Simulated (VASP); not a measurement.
Write the native input for VASP 6.6.1 that does the following.

| Quantity | Value |
| --- | --- |
| Task | single point |
| Functional | PBE |
| Potentials or basis | VASP PAW PBE potentials, release 64 (K_sv, Rb_sv, F) |
| Cutoff | 520 eV |
| k mesh | 6 × 6 × 6 |
| Occupations | gaussian, width 0.01 eV |
| Spin | no spin polarisation |
| Dipole correction | no |
| Further INCAR settings | ALGO = Normal; EDIFF = 1e-06; NBANDS = 24 |

The structure of KRbF2 lies in POSCAR:

```
KRbF2
1.0
    1.9917826726      1.1499562622      6.5207828203
   -1.9917826726      1.1499562622      6.5207828203
    0.0000000000     -2.2999125244      6.5207828203
K Rb F
1 1 2
Direct
    1.0000000000      0.0000000000      0.0000000000
    0.5000000000      0.5000000000      0.5000000000
    0.2543184339      0.2543184339      0.2543184339
    0.7456815661      0.7456815661      0.7456815661
```

The input as run:

INCAR

```
  PREC = Accurate
  ENCUT = 520
  EDIFF = 1E-6
  ISMEAR = 0
  SIGMA = 0.01
  LREAL = F
  LASPH = T
  NELM = 80
  ALGO = Normal
  ISIF = 2
  LWAVE = F
  LCHARG = F
  GGA = PE
  NBANDS = 24
```

KPOINTS

```
Automatic mesh
0
Gamma
  6 6 6
```

Potentials or basis: VASP PAW PBE potentials, release 64 (K_sv, Rb_sv, F).

The run is started by

```console
$ cat potpaw_PBE.64/K_sv/POTCAR potpaw_PBE.64/Rb_sv/POTCAR potpaw_PBE.64/F/POTCAR > POTCAR
$ mpirun -np 1 vasp_std > vasp.out
```

Results of the run:

```
Pressure               : -0.7 GPa
Largest force          : 0.014 eV/Å
Band gap on the k mesh : 5.57 eV
```

Wall time 3.8 min on 1 thread of Intel(R) Xeon(R) Platinum 8375C CPU @ 2.90GHz (Ice Lake) (shared host), peak memory 0.39 GiB.
